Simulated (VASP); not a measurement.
# TaSb (rocksalt type) (Fm-3m) in VASP: notebook

TaSb (rocksalt type) is run at these levels: PBE; tasks: single point.

Everything below comes from runs of VASP 6.6.1. Logs are shortened: lines on timing, memory, paths and dates and some standing lists are left out, and cuts for length are marked.

### Step 1. The cell of the first run

The structure is cubic, space group Fm-3m (No. 225). Conventional cell: a = 5.104 Å, b = 5.104 Å, c = 5.104 Å, α = 90.00°, β = 90.00°, γ = 90.00°. Within 3.4 Å of Ta (site symmetry m-3m) lie 6 Sb at 2.55 Å. Within 3.4 Å of Sb (site symmetry m-3m) lie 6 Ta at 2.55 Å.

### Step 2. Single point, PBE (16.62 Å³/atom)

The input, INCAR:

```
PREC = Accurate
ENCUT = 520
EDIFF = 1E-6
ISMEAR = -1
SIGMA = 0.05
LREAL = False
LASPH = True
NELM = 100
ALGO = Normal
ISIF = 2
LWAVE = False
LCHARG = True
GGA = PE
LELF = True
LVHAR = True
NBANDS = 15
```

The input, KPOINTS:

```
regular mesh
0
Gamma
  13 13 13
```

The input, POSCAR:

```
TaSb
1.0
    0.0000000000      2.5519164761      2.5519164761
    2.5519164761      0.0000000000      2.5519164761
    2.5519164761      2.5519164761      0.0000000000
Ta Sb
1 1
Direct
    0.0000000000      0.0000000000      0.0000000000
    0.5000000000      0.5000000000      0.5000000000
```

Potentials or basis: VASP PAW PBE potentials, release 64 (Ta_pv, Sb).

The run is started by

```bash
cat potpaw_PBE.64/Ta_pv/POTCAR potpaw_PBE.64/Sb/POTCAR > POTCAR
mpirun -np 1 vasp_std > vasp.out
```

OUTCAR:

```text
PREC = Accurate
   ENCUT = 520
   EDIFF = 1E-6
   ISMEAR = -1
   LREAL = False
   LASPH = True
   NELM = 100
   ISIF = 2
   GGA = PE

 ion  position               nearest neighbor table
   1  0.000  0.000  0.000-   2 2.55   2 2.55   2 2.55   2 2.55   2 2.55   2 2.55
   2  0.500  0.500  0.500-   1 2.55   1 2.55   1 2.55   1 2.55   1 2.55   1 2.55

  LATTYP: Found a face centered cubic cell.
 ALAT       =     5.1038329522

  Lattice vectors:

 A1 = (   0.0000000000,   2.5519164761,   2.5519164761)
 A2 = (   2.5519164761,   0.0000000000,   2.5519164761)
 A3 = (   2.5519164761,   2.5519164761,   0.0000000000)

Analysis of symmetry for initial positions (statically):
=====================================================================
 Subroutine PRICEL returns:
 Original cell was already a primitive cell.

 Routine SETGRP: Setting up the symmetry group for a
 face centered cubic supercell.

 Subroutine GETGRP returns: Found 48 space group operations
 (whereof 48 operations were pure point group operations)
 out of a pool of 48 trial point group operations.

The static configuration has the point symmetry O_h .

Analysis of symmetry for dynamics (positions and initial velocities):
=====================================================================
 Subroutine PRICEL returns:
 Original cell was already a primitive cell.

 Routine SETGRP: Setting up the symmetry group for a
 face centered cubic supercell.

 Subroutine GETGRP returns: Found 48 space group operations
 (whereof 48 operations were pure point group operations)
 out of a pool of 48 trial point group operations.

The dynamic configuration has the point symmetry O_h .

 Subroutine INISYM returns: Found 48 space group operations
 (whereof 48 operations are pure point group operations),
 and found     1 'primitive' translations

----------------------------------------------------------------------------------------

                                     Primitive cell

  volume of cell :      33.2376

  direct lattice vectors                    reciprocal lattice vectors
     0.000000000  2.551916476  2.551916476    -0.195931177  0.195931177  0.195931177
     2.551916476  0.000000000  2.551916476     0.195931177 -0.195931177  0.195931177
     2.551916476  2.551916476  0.000000000     0.195931177  0.195931177 -0.195931177

  length of vectors
     3.608954891  3.608954891  3.608954891     0.339362754  0.339362754  0.339362754

  position of ions in fractional coordinates (direct lattice)
     0.000000000  0.000000000  0.000000000
     0.500000000  0.500000000  0.500000000

  ion indices of the primitive-cell ions
   primitive index   ion index
                 1           1
                 2           2

----------------------------------------------------------------------------------------

 KPOINTS: regular mesh

Automatic generation of k-mesh.
 Grid dimensions read from file:
 generate k-points for:   13   13   13

 Generating k-lattice:

  Cartesian coordinates                     Fractional coordinates (reciprocal lattice)
    -0.015071629  0.015071629  0.015071629     0.076923077  0.000000000  0.000000000
     0.015071629 -0.015071629  0.015071629     0.000000000  0.076923077  0.000000000
     0.015071629  0.015071629 -0.015071629     0.000000000  0.000000000  0.076923077

  Length of vectors
     0.026104827  0.026104827  0.026104827

  Shift w.r.t. Gamma in fractional coordinates (k-lattice)
     0.000000000  0.000000000  0.000000000

 Subroutine IBZKPT returns following result:
 ===========================================

 Found     84 irreducible k-points:

 Following reciprocal coordinates:
            Coordinates               Weight
  0.000000  0.000000  0.000000      1.000000
  0.076923  0.000000  0.000000      8.000000
  0.153846  0.000000  0.000000      8.000000
  0.230769  0.000000  0.000000      8.000000
  0.307692  0.000000  0.000000      8.000000
  0.384615  0.000000  0.000000      8.000000
[... 16 lines left out ...]
  0.384615  0.153846  0.000000     24.000000
  0.461538  0.153846  0.000000     24.000000
 [... further k-points ...]
   k-points           NKPTS =     84   k-points in BZ     NKDIM =     84   number of bands    NBANDS=     15
   number of dos      NEDOS =    301   number of ions     NIONS =      2
   total plane-waves  NPLWV =  21952
   dimension x,y,z NGX =    28 NGY =   28 NGZ =   28
   dimension x,y,z NGXF=    56 NGYF=   56 NGZF=   56
   ions per type =               1   1
   NGX,Y,Z   is equivalent  to a cutoff of  12.90, 12.90, 12.90 a.u.
   NGXF,Y,Z  is equivalent  to a cutoff of  25.80, 25.80, 25.80 a.u.
 SYSTEM =  unknown system
   PREC   = accura    normal or accurate (medium, high low for compatibility)
   ISTART =      0    job   : 0-new  1-cont  2-samecut
   ICHARG =      2    charge: 1-file 2-atom 10-const
   ISPIN  =      1    spin polarized calculation?
   LNONCOLLINEAR =      F non collinear calculations
   LSORBIT =      F    spin-orbit coupling
   LASPH  =      T    aspherical Exc in radial PAW
   ENCUT  =  520.0 eV  38.22 Ry    6.18 a.u.   6.71  6.71  6.71*2*pi/ulx,y,z
   NELM   =    100;   NELMIN=  2; NELMDL= -5     # of ELM steps
   EDIFF  = 0.1E-05   stopping-criterion for ELM
   LREAL  =      F    real-space projection
   EDIFFG = 0.1E-04   stopping-criterion for IOM
   NSW    =      0    number of steps for IOM
   IBRION =     -1    ionic relax: 0-MD 1-quasi-New 2-CG
   NFREE  =      0    steps in history (QN), initial steepest desc. (CG)
   ISIF   =      2    stress and relaxation
   ISYM   =      2    0-nonsym 1-usesym 2-fastsym
   POTIM  = 0.5000    time-step for ionic-motion
   TEBEG  =    0.0;   TEEND  =   0.0 temperature during run
   PSTRESS=    0.0 pullay stress
   NELECT =      16.0000    total number of electrons
   NUPDOWN=      -1.0000    fix difference up-down
   EMIN   =  10.00;   EMAX   =-10.00  energy-range for DOS
   EFERMI =   0.00;   METHOD = LEGACY
   ISMEAR =    -1;   SIGMA  =   0.05  broadening in eV -4-tet -1-fermi 0-gaus
   EFERMI_NEDOS =   21; number of points for ismear=-14 and -15
   IALGO  =     38    algorithm
   IMIX   =      4    mixing-type and parameters
     AMIX     =   0.40;   BMIX     =  1.00
     AMIX_MAG =   1.60;   BMIX_MAG =  1.00
  volume/ion in A,a.u.               =      16.62       112.15
  Fermi-wavevector in a.u.,A,eV,Ry     =   1.283035  2.424584 22.397609  1.646178
  Thomas-Fermi vector in A             =   2.415311
   LORBIT       =      0    0 simple, 1 ext, 2 COOP (PROOUT), +10 PAW based schemes
   GGA     = PE    functional components
   LHFCALC =     F    Hartree Fock is set to
   AEXX    =    0.0000 exact exchange contribution
   IVDW    =     0    specifies the selected vdW correction
   LEPSILON=     F    determine dielectric tensor
   LRPA    =     F    only Hartree local field effects (RPA)
 non-spin polarized calculation
  energy-cutoff  :      520.00
  volume of cell :       33.24
 maximum number of plane-waves:       911
   NGX = 13   NGY = 13   NGZ = 13

 number of electron      16.0000001 magnetization

 Free energy of the ion-electron system (eV)
  ---------------------------------------------------
  ext. energy  EPLUGINS =         0.00000000
  ---------------------------------------------------
  free energy    TOTEN  =       -12.69756771 eV

  energy without entropy =      -12.68813532  energy(sigma->0) =      -12.69285151

 E-fermi :  11.7994     XC(G=0): -12.6461

 val. band max:       11.7501977522   @ k =  -0.3077   0.3077   0.0769
 cond. band min:      11.8059331617   @ k =   0.3077   0.2308   0.0769
 fundamental gap:      0.0557354095
 Fermi energy:        11.7993885010

 k-point     1 :       0.0000    0.0000    0.0000
  band No.  band energies     occupation
      1     -23.1791      2.00000
      2     -23.1791      2.00000
      3     -23.1791      2.00000
      4      -2.8090      2.00000
      5       9.8860      2.00000
      6       9.8860      2.00000
      7       9.8860      2.00000
      8      11.1268      2.00000
      9      11.1268      2.00000
     10      13.1888      0.00000
     11      13.1888      0.00000
     12      13.1888      0.00000
     13      17.4720      0.00000
     14      20.5483      0.00000
     15      25.5571      0.00000

 k-point     2 :       0.0769    0.0000    0.0000
  band No.  band energies     occupation
      1     -23.1922      2.00000
      2     -23.1783      2.00000
      3     -23.1783      2.00000
      4      -2.6744      2.00000
      5       9.4869      2.00000
      6       9.8247      2.00000
      7       9.8247      2.00000
      8      10.6448      2.00000
      9      10.6448      2.00000
     10      13.0694      0.00000
     11      13.9779      0.00000
     12      13.9779      0.00000
     13      17.7864      0.00000
     14      21.0441      0.00000
     15      24.4353      0.00000

 k-point     3 :       0.1538    0.0000    0.0000
  band No.  band energies     occupation
      1     -23.2285      2.00000
      2     -23.1763      2.00000
      3     -23.1763      2.00000
      4      -2.2777      2.00000
      5       8.4772      2.00000
      6       9.1853      2.00000
      7       9.1853      2.00000
      8      10.5491      2.00000
      9      10.5491      2.00000
     10      12.8250      0.00000
     11      15.4306      0.00000
     12      15.4306      0.00000
     13      18.5940      0.00000
     14      21.5801      0.00000
     15      23.5050      0.00000
[... 343 lines left out ...]
 k-point    23 :       0.3846    0.1538    0.0000
  band No.  band energies     occupation
      1     -23.3380      2.00000
      2     -23.1975      2.00000
      3     -23.1904      2.00000
      4      -0.2593      2.00000
      5       5.2299      2.00000
      6       7.1454      2.00000
      7       7.9510      2.00000
      8      10.7557      2.00000
      9      12.3257      0.00005
     10      13.3042      0.00000
     11      16.4674      0.00000
     12      17.2893      0.00000
     13      19.6398      0.00000
     14      20.5779      0.00000
     15      21.8647      0.00000

 k-point    24 :       0.4615    0.1538    0.0000
  band No.  band energies     occupation
      1     -23.3704      2.00000
      2     -23.1969      2.00000
      3     -23.1902      2.00000
      4       0.5853      2.00000
      5       4.2602      2.00000
      6       6.8053      2.00000
      7       7.4714      2.00000
      8      11.3382      1.99980
      9      12.6249      0.00000
     10      13.1073      0.00000
     11      16.6464      0.00000
     12      16.9313      0.00000
     13      18.8808      0.00000
     14      21.8951      0.00000
     15      22.1441      0.00000

 [... further k-points ...]
[... 5 lines left out ...]
  --------------------------------------------------------------------------------------
  -------------------------------------------------------------------------------------
  Total       14.7536865     14.7536865     14.7536865      0.0000000      0.0000000      0.0000000
  in kB      711.1836623    711.1836623    711.1836623      0.0000000      0.0000000      0.0000000
  external PRESSURE =     711.1836623 kB  Pullay stress =       0.0000000 kB

 VOLUME and BASIS-vectors are now :
 -----------------------------------------------------------------------------
  energy-cutoff  :      520.00
  volume of cell :       33.24
      direct lattice vectors                 reciprocal lattice vectors
     0.000000000  2.551916476  2.551916476    -0.195931177  0.195931177  0.195931177
     2.551916476  0.000000000  2.551916476     0.195931177 -0.195931177  0.195931177
     2.551916476  2.551916476  0.000000000     0.195931177  0.195931177 -0.195931177

 POSITION                                       TOTAL-FORCE (eV/Angst)
 -----------------------------------------------------------------------------------
      0.00000      0.00000      0.00000        -0.000000      0.000000     -0.000000
      2.55192      2.55192      2.55192         0.000000     -0.000000      0.000000
 -----------------------------------------------------------------------------------
    total drift:                               -0.000000      0.000000      0.000000

  FREE ENERGIE OF THE ION-ELECTRON SYSTEM (eV)
  ---------------------------------------------------
  free  energy   TOTEN  =       -12.6975677090 eV

  energy  without entropy=      -12.6881353204  energy(sigma->0) =      -12.69285151
```

It took 35 s on 1 thread of Intel Xeon 8481C, shared host; peak memory 0.19 GiB.

Results:

| Item | Value |
| --- | --- |
| Free energy | -12.6976 eV |
| Pressure | 71.1 GPa |
| Band gap on the k mesh | zero (bands 8 and 9 overlap by 1.85 eV) |

Caveat: the cell stands under pressure; spin-orbit coupling is left out, which moves the levels of the heavy elements.

(Part 1 of 2 ends here.)

The gap in the log of VASP goes by the Fermi energy; the results here count the filled bands.